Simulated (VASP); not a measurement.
# Cr (Cmce) in VASP: notebook

The runs below take Cr through relaxation of cell and atoms, single point, with PBE.

All numbers are computed with VASP 6.6.1; they aren't measurements. Logs are shortened: lines on timing, memory, paths and dates and some standing lists are left out, and cuts for length are marked.

### 1 The cell of the first run

The structure is orthorhombic, space group Cmce (No. 64). Conventional cell: a = 4.020 Å, b = 6.814 Å, c = 4.026 Å, α = 90.00°, β = 90.00°, γ = 90.00°. Cr (site symmetry m) has 7 Cr at 2.17 to 2.49 Å within 2.9 Å.

### 2 Relaxation of cell and atoms, PBE

Input file INCAR:

```
SYSTEM = Cr
  PREC = Accurate
  ENCUT = 600
  EDIFF = 1E-6
  ISMEAR = 0
  SIGMA = 0.1
  LREAL = .False.
  LASPH = .True.
  NELM = 80
  ALGO = Fast
  ISIF = 3
  LWAVE = .False.
  LCHARG = .False.
  GGA = PE
  IBRION = 2
  NSW = 90
  EDIFFG = -0.04
```

Input file KPOINTS:

```
regular mesh
0
Gamma
  6 6 4
  0 0 0
```

Input file POSCAR:

```
Cr
1.0
    2.0102088612     -3.4069312307      0.0000000000
    2.0102088612      3.4069312307      0.0000000000
    0.0000000000      0.0000000000      4.0257655634
Cr
4
Direct
    0.1525000000      0.8475000000      0.0785000000
    0.6525000000      0.3475000000      0.4215000000
    0.8475000000      0.1525000000      0.9215000000
    0.3475000000      0.6525000000      0.5785000000
```

Potentials or basis: VASP PAW PBE potentials, release 64 (Cr_pv).

Run with:

```console
$ cat potpaw_PBE.64/Cr_pv/POTCAR > POTCAR
$ mpirun -np 1 vasp_std > vasp.out
```

OUTCAR:

```text
SYSTEM = Cr
   PREC = Accurate
   ENCUT = 600
   EDIFF = 1E-6
   ISMEAR = 0
   LREAL = .False.
   LASPH = .True.
   NELM = 80
   ISIF = 3
   GGA = PE
   IBRION = 2
   NSW = 90
   EDIFFG = -0.04

 ion  position               nearest neighbor table
   1  0.153  0.847  0.078-   3 2.17   4 2.41   4 2.41   2 2.44   2 2.44   3 2.49   3 2.49
   2  0.653  0.347  0.422-   4 2.17   3 2.41   3 2.41   1 2.44   1 2.44   4 2.49   4 2.49
   3  0.847  0.153  0.922-   1 2.17   2 2.41   2 2.41   4 2.44   4 2.44   1 2.49   1 2.49
   4  0.347  0.653  0.578-   2 2.17   1 2.41   1 2.41   3 2.44   3 2.44   2 2.49   2 2.49

  LATTYP: Found a base centered orthorhombic cell.
 ALAT       =     4.0204177224
 B/A-ratio  =     1.6948145521
 C/A-ratio  =     1.0013301705

  Lattice vectors:

 A1 = (   2.0102088612,  -3.4069312307,   0.0000000000)
 A2 = (   2.0102088612,   3.4069312307,   0.0000000000)
 A3 = (   0.0000000000,   0.0000000000,   4.0257655634)

Analysis of symmetry for initial positions (statically):
=====================================================================
 Subroutine PRICEL returns:
 Original cell was already a primitive cell.

 Routine SETGRP: Setting up the symmetry group for a
 base centered orthorhombic supercell.

 Subroutine GETGRP returns: Found  8 space group operations
 (whereof  4 operations were pure point group operations)
 out of a pool of  8 trial point group operations.

The static configuration has the point symmetry C_2h.
 The point group associated with its full space group is D_2h.

Analysis of symmetry for dynamics (positions and initial velocities):
=====================================================================
 Subroutine PRICEL returns:
 Original cell was already a primitive cell.

 Routine SETGRP: Setting up the symmetry group for a
 base centered orthorhombic supercell.

 Subroutine GETGRP returns: Found  8 space group operations
 (whereof  4 operations were pure point group operations)
 out of a pool of  8 trial point group operations.

The dynamic configuration has the point symmetry C_2h.
 The point group associated with its full space group is D_2h.

 Subroutine INISYM returns: Found  8 space group operations
 (whereof  4 operations are pure point group operations),
 and found     1 'primitive' translations

----------------------------------------------------------------------------------------

                                     Primitive cell

  volume of cell :      55.1421

  direct lattice vectors                    reciprocal lattice vectors
     2.010208861 -3.406931231  0.000000000     0.248730373 -0.146759640  0.000000000
     2.010208861  3.406931231  0.000000000     0.248730373  0.146759640  0.000000000
     0.000000000  0.000000000  4.025765563     0.000000000  0.000000000  0.248399959

[... 109 lines left out ...]
  Fermi-wavevector in a.u.,A,eV,Ry     =   1.563127  2.953882 33.244008  2.443366
  Thomas-Fermi vector in A             =   2.665944
   LORBIT       =      0    0 simple, 1 ext, 2 COOP (PROOUT), +10 PAW based schemes
   GGA     = PE    functional components
   LHFCALC =     F    Hartree Fock is set to
   AEXX    =    0.0000 exact exchange contribution
   IVDW    =     0    specifies the selected vdW correction
   LEPSILON=     F    determine dielectric tensor
   LRPA    =     F    only Hartree local field effects (RPA)
 conjugate gradient relaxation of ions
 non-spin polarized calculation
 RMM-DIIS sequential band-by-band and
 Gauss-broadening in eV      SIGMA  =   0.10
  energy-cutoff  :      600.00
  volume of cell :       55.14
 maximum number of plane-waves:      1860
   NGX = 15   NGY = 15   NGZ = 17

--------------------------------------- Ionic step        1  -------------------------------------------

 number of electron      48.0000002 magnetization

 Free energy of the ion-electron system (eV)
  ---------------------------------------------------
  ext. energy  EPLUGINS =         0.00000000
  ---------------------------------------------------
  free energy    TOTEN  =       -34.00718188 eV

  energy without entropy =      -33.98855930  energy(sigma->0) =      -33.99787059

------------------------ aborting loop because EDIFF is reached ----------------------------------------

  FORCE on cell =-STRESS in cart. coord.  units (eV):
  Direction    XX          YY          ZZ          XY          YZ          ZX
  --------------------------------------------------------------------------------------
  -------------------------------------------------------------------------------------
  Total       -1.2608487      2.4463874     -2.8582614      0.0000000     -0.0000000      0.0000000
  in kB      -36.6345211     71.0808800    -83.0480611      0.0000000     -0.0000000      0.0000000
  external PRESSURE =     -16.2005674 kB  Pullay stress =       0.0000000 kB
[... 95 lines left out ...]
  FREE ENERGIE OF THE ION-ELECTRON SYSTEM (eV)
  ---------------------------------------------------
  free  energy   TOTEN  =       -34.2280148057 eV

  energy  without entropy=      -34.2079372661  energy(sigma->0) =      -34.21797604

 E-fermi :   9.7969     XC(G=0): -13.0187

 val. band max:        9.7930444930   @ k =  -0.3333   0.3333   0.5000
 cond. band min:       9.8028259425   @ k =   0.5000   0.3333   0.0000
 fundamental gap:      0.0097814495
 Fermi energy:         9.7969001156

 k-point     1 :       0.0000    0.0000    0.0000
  band No.  band energies     occupation
      1     -33.8125      2.00000
      2     -33.5581      2.00000
      3     -33.5482      2.00000
      4     -33.2688      2.00000
      5     -33.2317      2.00000
      6     -33.1466      2.00000
[... 733 lines left out ...]
     27      10.1970      0.00000
     28      10.4745      0.00000

 [... further k-points ...]

[... ionic steps 4 to 25 ...]

--------------------------------------- Ionic step       26  -------------------------------------------

 number of electron      47.9999999 magnetization

------------------------ aborting loop because EDIFF is reached ----------------------------------------
[... 71 lines left out ...]
--------------------------------------- Ionic step       28  -------------------------------------------

 number of electron      47.9999997 magnetization

 Free energy of the ion-electron system (eV)
  ---------------------------------------------------
  ext. energy  EPLUGINS =         0.00000000
  ---------------------------------------------------
  free energy    TOTEN  =       -36.10720555 eV

  energy without entropy =      -36.08777144  energy(sigma->0) =      -36.09748849

 E-fermi :  10.3922     XC(G=0): -13.3720

 val. band max:       10.3881450385   @ k =   0.0000   0.0000   0.2500
 cond. band min:      10.4346506155   @ k =   0.5000   0.0000   0.0000
 fundamental gap:      0.0465055770
 Fermi energy:        10.3921835547

 k-point     1 :       0.0000    0.0000    0.0000
  band No.  band energies     occupation
      1     -33.1267      2.00000
      2     -32.9830      2.00000
      3     -32.9371      2.00000
      4     -32.6924      2.00000
      5     -32.5655      2.00000
      6     -32.4728      2.00000
[... 766 lines left out ...]
  FREE ENERGIE OF THE ION-ELECTRON SYSTEM (eV)
  ---------------------------------------------------
  free  energy   TOTEN  =       -36.1072055471 eV

  energy  without entropy=      -36.0877714376  energy(sigma->0) =      -36.09748849

 reached required accuracy - stopping structural energy minimisation
```

Run time: 14 min. Hardware: 1 thread of Intel Xeon 6975P-C (Granite Rapids), shared host; peak memory 0.22 GiB.

Results:

* Free energy: -36.1072 eV
* Relaxed volume: 12.03 Å³/atom
* Relaxed cell: a = 4.782 Å, b = 4.782 Å, c = 2.774 Å, α = 90.00°, β = 90.00°, γ = 130.64°
* Space group after relaxing (to 0.1 Å): Fmmm (No. 69)
* Pressure after relaxing: -0.1 GPa
* Largest force after relaxing: 0.016 eV/Å
* Band gap on the k mesh: zero (bands 24 and 25 overlap by 0.88 eV)

Forces in eV/Å, atoms in the order of the input:
```
Cr   0.000 -0.015 -0.007
Cr   0.000 -0.015  0.007
Cr   0.000  0.015  0.007
Cr   0.000  0.015 -0.007
```

Final structure:
```
Cr
1.0
     1.99680   -4.34513    0.00000
     1.99680    4.34513    0.00000
     0.00000    0.00000    2.77390
Cr
4
Direct
  0.13174 0.86826 0.00095
  0.63174 0.36826 0.49905
  0.86826 0.13174 0.99905
  0.36826 0.63174 0.50095
```

Levels at points of the mesh, in eV from the Fermi level:
```csv
k point,band 21,band 22,band 23,band 24,band 25,band 26,band 27,band 28
"(0.00, 0.00, 0.00)",-1.68,-1.38,-0.25,0.16,0.84,0.84,1.13,1.21
"(0.50, 0.00, 0.00)",-0.66,-0.66,-0.63,-0.63,0.04,0.04,0.37,0.37
"(0.50, 0.50, 0.00)",-0.77,-0.43,-0.39,-0.17,0.26,1.00,1.04,1.15
"(0.00, 0.00, 0.50)",-1.36,-1.36,-0.49,-0.49,0.62,0.62,0.72,0.72
"(0.50, 0.00, 0.50)",-0.37,-0.37,0.18,0.18,0.74,0.74,1.77,1.77
"(0.50, 0.50, 0.50)",-1.49,-1.49,-0.49,-0.49,-0.01,-0.01,0.79,0.79
```

Caveat: the k points lie up to 0.57 Å⁻¹ apart in the final cell, too coarse for converged energies and pressures of a metal; a cell axis changed by over 15 % at a fixed basis, so the end point is rough; the run has no spin polarisation. Spin polarisation is off, so any magnetic state and its effect on volume and gap are missing.

### 3 Single point, PBE, collinear spin, ferromagnetic start

Input file INCAR:

```
PREC = Accurate ; ENCUT = 520
EDIFF = 1E-7 ; ISMEAR = 0
SIGMA = 0.1 ; LREAL = False
LASPH = True ; NELM = 150
ALGO = Fast ; ISIF = 2
LWAVE = False ; LCHARG = False
ISPIN = 2 ; MAGMOM = 3 3 3 3
LORBIT = 11 ; LMAXMIX = 4
GGA = PE ; NBANDS = 36
```

Input file KPOINTS:

```
Automatic mesh
0
Gamma
  6 6 4
```

POSCAR is that of step 2.

Potentials or basis: VASP PAW PBE potentials, release 64 (Cr_pv).

Run with:

```console
$ cat potpaw_PBE.64/Cr_pv/POTCAR > POTCAR
$ mpirun -np 1 vasp_std > vasp.out
```

OUTCAR:

```text
PREC = Accurate
   ENCUT = 520
   EDIFF = 1E-7
   ISMEAR = 0
   LREAL = False
   LASPH = True
   NELM = 150
   ISIF = 2
   ISPIN = 2
   LORBIT = 11
   GGA = PE

 ion  position               nearest neighbor table
   1  0.153  0.847  0.078-   3 2.17   4 2.41   4 2.41   2 2.44   2 2.44   3 2.49   3 2.49
   2  0.653  0.347  0.422-   4 2.17   3 2.41   3 2.41   1 2.44   1 2.44   4 2.49   4 2.49
   3  0.847  0.153  0.922-   1 2.17   2 2.41   2 2.41   4 2.44   4 2.44   1 2.49   1 2.49
   4  0.347  0.653  0.578-   2 2.17   1 2.41   1 2.41   3 2.44   3 2.44   2 2.49   2 2.49

  LATTYP: Found a base centered orthorhombic cell.
 ALAT       =     4.0204177224
 B/A-ratio  =     1.6948145521
 C/A-ratio  =     1.0013301705

  Lattice vectors:

 A1 = (   2.0102088612,  -3.4069312307,   0.0000000000)
 A2 = (   2.0102088612,   3.4069312307,   0.0000000000)
 A3 = (   0.0000000000,   0.0000000000,   4.0257655634)

Analysis of symmetry for initial positions (statically):
=====================================================================
 Subroutine PRICEL returns:
 Original cell was already a primitive cell.

 Routine SETGRP: Setting up the symmetry group for a
 base centered orthorhombic supercell.

 Subroutine GETGRP returns: Found  8 space group operations
 (whereof  4 operations were pure point group operations)
 out of a pool of  8 trial point group operations.

The static configuration has the point symmetry C_2h.
 The point group associated with its full space group is D_2h.

Analysis of symmetry for dynamics (positions and initial velocities):
=====================================================================
 Subroutine PRICEL returns:
 Original cell was already a primitive cell.

 Routine SETGRP: Setting up the symmetry group for a
 base centered orthorhombic supercell.

 Subroutine GETGRP returns: Found  8 space group operations
 (whereof  4 operations were pure point group operations)
 out of a pool of  8 trial point group operations.
[... 167 lines left out ...]
  ext. energy  EPLUGINS =         0.00000000
  ---------------------------------------------------
  free energy    TOTEN  =       -34.00770591 eV

  energy without entropy =      -33.98908402  energy(sigma->0) =      -33.99839497

 E-fermi :   8.4724     XC(G=0): -12.4629

 val. band max:        8.4276724586   @ k =   0.5000   0.1667   0.2500
 cond. band min:       8.4825646227   @ k =   0.0000   0.0000   0.5000
 fundamental gap:      0.0548921641
 Fermi energy:         8.4724036431

 spin component 1

 k-point     1 :       0.0000    0.0000    0.0000
  band No.  band energies     occupation
      1     -34.8060      1.00000
      2     -34.6013      1.00000
      3     -34.5841      1.00000
      4     -34.5728      1.00000
      5     -34.3121      1.00000
      6     -34.2896      1.00000
[... 925 lines left out ...]
     35      12.5798      0.00000
     36      13.6780      0.00000

 [... further k-points ...]

 spin component 2

 k-point     1 :       0.0000    0.0000    0.0000
  band No.  band energies     occupation
      1     -34.8060      1.00000
      2     -34.6013      1.00000
      3     -34.5841      1.00000
      4     -34.5728      1.00000
      5     -34.3121      1.00000
      6     -34.2896      1.00000
[... 925 lines left out ...]
     35      12.5798      0.00000
     36      13.6780      0.00000

 [... further k-points ...]
[... 5 lines left out ...]
  --------------------------------------------------------------------------------------
  -------------------------------------------------------------------------------------
  Total       -1.2566954      2.4544452     -2.8524915      0.0000000     -0.0000000      0.0000000
  in kB      -36.5138469     71.3150023    -82.8804140      0.0000000     -0.0000000      0.0000000
  external PRESSURE =     -16.0264195 kB  Pullay stress =       0.0000000 kB

 VOLUME and BASIS-vectors are now :
 -----------------------------------------------------------------------------
  energy-cutoff  :      520.00
  volume of cell :       55.14
      direct lattice vectors                 reciprocal lattice vectors
     2.010208861 -3.406931231  0.000000000     0.248730373 -0.146759640  0.000000000
     2.010208861  3.406931231  0.000000000     0.248730373  0.146759640  0.000000000
     0.000000000  0.000000000  4.025765563     0.000000000  0.000000000  0.248399959

 POSITION                                       TOTAL-FORCE (eV/Angst)
 -----------------------------------------------------------------------------------
      2.01021      2.36782      0.31602         0.000000     -0.706847     -0.454776
      2.01021     -1.03911      1.69686         0.000000     -0.706847      0.454776
      2.01021     -2.36782      3.70974         0.000000      0.706847      0.454776
      2.01021      1.03911      2.32891         0.000000      0.706847     -0.454776
 -----------------------------------------------------------------------------------
    total drift:                               -0.000000     -0.000000     -0.000000

  FREE ENERGIE OF THE ION-ELECTRON SYSTEM (eV)
  ---------------------------------------------------
  free  energy   TOTEN  =       -34.0077059130 eV

  energy  without entropy=      -33.9890840247  energy(sigma->0) =      -33.99839497

 total charge

# of ion       s       p       d       tot
------------------------------------------
    1        0.455   6.299   4.321  11.075
    2        0.455   6.299   4.321  11.075
    3        0.455   6.299   4.321  11.075
    4        0.455   6.299   4.321  11.075
--------------------------------------------------
tot          1.820  25.196  17.285  44.300

 magnetization (x)

# of ion       s       p       d       tot
------------------------------------------
    1        0.000  -0.000  -0.000   0.000
    2        0.000  -0.000  -0.000   0.000
    3        0.000  -0.000  -0.000   0.000
    4        0.000  -0.000  -0.000   0.000
--------------------------------------------------
tot          0.000  -0.000  -0.000   0.000
```

stdout:

```text
POSCAR found type information on POSCAR Cr
 POSCAR found :  1 types and       4 ions
 scaLAPACK will be used
 LDA part: xc-table for (Slater+PW92), standard interpolation
 POSCAR, INCAR and KPOINTS ok, starting setup
 FFT: planning ... GRIDC
 FFT: planning ... GRID_SOFT
 FFT: planning ... GRID
 WAVECAR not read
 entering main loop
```

It took 1.9 min on 1 thread of Intel Xeon 6975P-C (Granite Rapids), shared host; peak memory 0.25 GiB.

Results:

```yaml
Free_energy: -34.0077 eV
Pressure: -1.6 GPa
Largest_force: 0.841 eV/Å
Band_gap_on_the_k_mesh: zero (filled and empty bands overlap)
Net_moment: 0.00 μB per cell
Valence_electrons_inside_the_program's_atomic_spheres: Cr 11.07
```

Forces on the atoms (eV/Å):
```
Cr   0.000 -0.707 -0.455
Cr   0.000 -0.707  0.455
Cr   0.000  0.707  0.455
Cr   0.000  0.707 -0.455
```

Caveat: the k points lie up to 0.39 Å⁻¹ apart; the moments typed at the start vanished in this run.

The gap in the log of VASP goes by the Fermi energy; the results here count the filled bands.